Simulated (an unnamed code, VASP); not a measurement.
**Two plane-wave programs on Be2TlSi2**

File INCAR:

```
SYSTEM = Be2TlSi2
ALGO = Fast
EDIFF = 1E-6
EDIFFG = -0.01
ENCUT = 600
GGA = PE
IBRION = 2
ISIF = 3
ISMEAR = 0
LASPH = .True.
LCHARG = .False.
LREAL = .False.
LWAVE = .False.
NELM = 100
NSW = 100
PREC = Accurate
SIGMA = 0.1
```

File KPOINTS:

```
k-points
0
Gamma
  14 14 14
  0 0 0
```

Contents of POSCAR:

```
Be2TlSi2
1.0
   -2.0162606745      2.0162606745      4.9436909284
    2.0162606745     -2.0162606745      4.9436909284
    2.0162606745      2.0162606745     -4.9436909284
Be Tl Si
2 1 2
Direct
    0.2500000000      0.7500000000      0.5000000000
    0.7500000000      0.2500000000      0.5000000000
    0.0000000000      0.0000000000      0.0000000000
    0.6236069363      0.6236069363      0.0000000000
    0.3763930637      0.3763930637      0.0000000000
```

Input for the unnamed code:

```yaml
crystal:
  lattice:
    - [-2.0162606745, 2.0162606745, 4.9436909284]
    - [2.0162606745, -2.0162606745, 4.9436909284]
    - [2.0162606745, 2.0162606745, -4.9436909284]
  atoms:
    - { symbol: Be, position: [0.25, 0.75, 0.5] }
    - { symbol: Be, position: [0.75, 0.25, 0.5] }
    - { symbol: Tl, position: [0.0, 0.0, 0.0] }
    - { symbol: Si, position: [0.6236069363, 0.6236069363, 0.0] }
    - { symbol: Si, position: [0.3763930637, 0.3763930637, 0.0] }
basis:
  ecutwfc: 420
kpoints:
  mp_grid: { grid: [14, 14, 14] }
hamiltonian:
  xc: pbe
scf:
  occupations: { method: gaussian, width: 0.1 }
output:
  forces: true
  stress: true
  eigenvalues: true
relax:
  adjacent_minimum: "off"
  f_tol: 0.01
  max_steps: 80
  cell: { stress_tol: 0.05 }
```

Alike in both runs: task relaxation of cell and atoms; functional PBE; k mesh 14 × 14 × 14; occupations gaussian, width 0.1 eV; no spin polarisation.

|  | VASP | unnamed code |
| --- | --- | --- |
| version | VASP 6.6.1 | unnamed code |
| potentials or method | VASP PAW PBE potentials, release 64 (Be, Tl_d, Si) | scalar-relativistic, plane waves, PAW |
| plane-wave cutoff (eV) | 600 | 420 |
| valence electrons in the cell | 25 | 25 |

The unnamed code gave:

| Item | Value |
| --- | --- |
| gap on the k mesh at the Fermi level, each at its own relaxed structure (eV) | none |
| relaxed volume (Å³/atom) | 16.10 |
| relaxed length of the cell vector where the two differ most in proportion (Å) | 5.713 |

Q: What did VASP give for the same quantities?

A: gap on the k mesh at the Fermi level, each at its own relaxed structure (eV): none; relaxed volume (Å³/atom): 16.10; relaxed length of the cell vector where the two differ most in proportion (Å): 5.712.

A gap of «none» marks a metal or a gap that the smearing closes.

Neither program's run includes spin-orbit coupling.

How long it took:

|  | unnamed code | VASP |
| --- | --- | --- |
| wall time | 136 s | not given |
| run on | 1 thread | 1 core |
| processor | Arm Neoverse N1 | Intel Xeon 8259CL |
| launch command | `dft run input.yaml --threads 1 --pin off --max-ram 2560MiB --backend cpu --events-out ev --progress --plain --runs-dir out` | `mpirun -np 1 vasp_std > vasp.out` |

Each time is that of a single run on a host shared with other jobs, which can slow it. The unnamed code's time covers its whole relaxation, of 4 steps. The unnamed code was a development build. These times show the scale of the cost.
